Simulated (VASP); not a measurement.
Here is a VASP 6.6.1 calculation.

The input INCAR:

```
SYSTEM = Ti8Al23
PREC     = Accurate       ! precision mode
ENCUT    = 520            ! plane-wave cutoff, eV
EDIFF    = 1E-7           ! SCF threshold, eV
ISMEAR   = 1              ! smearing method
SIGMA    = 0.1            ! smearing width, eV
LREAL    = Auto         
LASPH    = .True.         ! aspherical terms in the spheres
NELM     = 80             ! most SCF steps
ALGO     = Normal         ! electronic algorithm
ISIF     = 2              ! what is computed and relaxed
LWAVE    = .False.        ! write WAVECAR
LCHARG   = .True.         ! write CHGCAR
GGA      = PE             ! functional
LELF     = .True.         ! ELF
LVHAR    = .True.       
NBANDS   = 104            ! bands
```

File KPOINTS:

```
regular mesh
0
Gamma
  3 3 3
  0 0 0
```

Contents of POSCAR:

```
Ti8Al23
1.0
    7.6895028900      0.0000000000      0.0000000000
    0.0000000000      7.6895028900      0.0000000000
    0.0000000000      0.0000000000      8.6237151300
Ti Al
8 23
Direct
    0.0002043500      0.0007330500     -0.0001324500
    0.2497360900      0.2498651400      0.4990240300
    0.0003111400      0.4984838700     -0.0002348800
    0.2514093800      0.7497472300      0.5009065900
    0.5001644800     -0.0011244000      0.0015017000
    0.7511740300      0.2498031700      0.4991698100
    0.5002509100      0.5005269900      0.0013642600
    0.7493489100      0.7498123700      0.5009646600
    0.0004287300     -0.0015152700      0.4999840700
    0.2512035500      0.2496691600      0.0059858700
    0.0005499600      0.2497784300      0.2520700200
    0.2505198800     -0.0000008300      0.7503492000
    0.0003627300      0.2497571000      0.7531392800
    0.2509032200      0.0001881500      0.2503358900
    0.0004046700      0.5011354800      0.5000573200
    0.2488667400      0.7497382200      0.0007390300
    0.0004071200      0.7496885200      0.2504420200
    0.2506169200      0.4994984800      0.7503008200
    0.0002575600      0.7497200300      0.7504269800
    0.2508161500      0.4995001900      0.2502516000
    0.5004390300      0.0007080000      0.4947787100
    0.7492252000      0.2496525000      0.0062398900
    0.7499826800      0.0002075100      0.7503382700
    0.5002453200      0.2497075500      0.7502923000
    0.7501488900      0.0001061400      0.2504333000
    0.5005298700      0.4989464800      0.4948688800
    0.7515973100      0.7496067900      0.0005414700
    0.5004737000      0.7496992000      0.2485356100
    0.7499078600      0.4994650000      0.7503861300
    0.5002952600      0.7498380100      0.7476701700
    0.7500559700      0.4993698400      0.2501755400
```

Potentials or basis: VASP PAW PBE potentials, release 64 (Ti_sv, Al).

Command:

```console
$ cat potpaw_PBE.64/Ti_sv/POTCAR potpaw_PBE.64/Al/POTCAR > POTCAR
$ mpirun -np 1 vasp_std > vasp.out
```

Problem. Estimate the band gap on the k mesh.

Solution. Zero (an odd number of electrons rules out a gap without spin polarisation).

Problem. What does it give for the pressure?

Solution. -0.5 GPa.

Problem. Predict the largest force.

Solution. 0.109 eV/Å.

Stress tensor (GPa, compression positive):
```
-0.25  0.00  0.01
 0.00 -0.25  0.00
 0.01  0.00 -1.09
```

The PBE single point behind this (31 atoms in its input) took 18 min of wall time on one MPI rank of Intel Xeon 6975P-C (Granite Rapids). The host was shared, so the time is rough.
